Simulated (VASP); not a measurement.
Input of a VASP 6.6.1 run:

Contents of INCAR:

```
PREC     = Accurate       # precision mode
ENCUT    = 520            # plane-wave cutoff, eV
EDIFF    = 1E-8           # SCF threshold, eV
ISMEAR   = -1             # smearing method
SIGMA    = 0.03           # smearing width, eV
LREAL    = F              # projectors in reciprocal space
LASPH    = T              # aspherical terms in the spheres
NELM     = 150            # most SCF steps
ALGO     = Normal         # electronic algorithm
ISIF     = 2              # what is computed and relaxed
LWAVE    = F              # write WAVECAR
LCHARG   = F              # write CHGCAR
ISPIN    = 2              # spin polarisation
MAGMOM   = 7 0            # initial moments
LORBIT   = 11             # projections on sites
LMAXMIX  = 6              # l up to which the mixer works
GGA      = PE             # functional
LEFG     = T            
NBANDS   = 28             # bands
```

The input KPOINTS:

```
Automatic mesh
0
Gamma
  9 9 9
```

The input POSCAR:

```
CmBi
1.0
    0.0000000000      3.1427644608      3.1427644608
    3.1427644608      0.0000000000      3.1427644608
    3.1427644608      3.1427644608      0.0000000000
Cm Bi
1 1
Direct
    0.5000000000      0.5000000000      0.5000000000
    0.0000000000      0.0000000000      0.0000000000
```

Potentials or basis: VASP PAW PBE potentials, release 64 (Cm, Bi_d).

Run with:

```bash
$ cat potpaw_PBE.64/Cm/POTCAR potpaw_PBE.64/Bi_d/POTCAR > POTCAR
$ mpirun -np 1 vasp_std > vasp.out
```

Question: What does it give for the band gap on the k mesh?

Answer: Zero (filled and empty bands overlap).

Question: Estimate the site moments.

Answer: Cm +6.74; Bi -0.09 μB.

Question: Estimate the net moment.

Answer: 6.98 μB per cell.

Caveat: the magnetic or orbital state may not be the lowest; spin-orbit coupling is left out, which moves the levels of the heavy elements.

Run time: the VASP run behind this (2 atoms in its input) needed 2.8 min on one MPI rank of Intel Xeon 6975P-C (Granite Rapids). The host was shared with other jobs.
